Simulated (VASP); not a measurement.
The system is CaHI.

```
CELL_PARAMETERS angstrom
4.07100 0.00000 0.00000
0.00000 4.07100 0.00000
0.00000 0.00000 8.94100
ATOMIC_POSITIONS crystal
Ca 0.00000 0.50000 0.16000
Ca 0.50000 0.00000 0.84000
H 0.00000 0.00000 0.00000
H 0.50000 0.50000 0.00000
I 0.00000 0.50000 0.67500
I 0.50000 0.00000 0.32500
```

Base run:

| Item | Value |
| --- | --- |
| Program | VASP 6.6.1 |
| Functional | PBEsol |
| Potentials or basis | VASP PAW PBE potentials, release 64 (Ca_sv, H, I) |
| Cutoff | 500 eV |
| k mesh | 6 × 6 × 2 |
| Occupations | gaussian, width 0.01 eV |
| Spin | no spin polarisation |

Its results: band gap on the k mesh 3.22 eV; pressure -2.7 GPa; largest force 0.854 eV/Å.

Task: The run is repeated on the same cell with these changes: functional from PBEsol to LDA; potentials or basis from VASP PAW PBE potentials, release 64 (Ca_sv, H, I) to VASP PAW LDA potentials, release 64 (Ca_sv, H, I). What comes out?

Result: Band gap on the k mesh 3.11 eV (least direct gap 3.14 eV); pressure -4.1 GPa; largest force 0.823 eV/Å.

Caveats: spin-orbit coupling is left out, which moves the levels of the heavy elements; the PAW data sets were made with another functional, which shifts forces and pressure a little (at least some runs); the cell stands under tension (at least some runs).

A k mesh can miss the band edges.

Wall time of the runs with 6 atoms in the input: LDA single point, 59 s on one MPI rank of AMD EPYC 7R43 (Zen 3); PBEsol single point, 95 s on one MPI rank of Intel Xeon 8481C. Launch command: `mpirun -np 1 vasp_std > vasp.out`. The times give a sense of scale, and aren't a controlled comparison. The hosts were shared with other jobs.
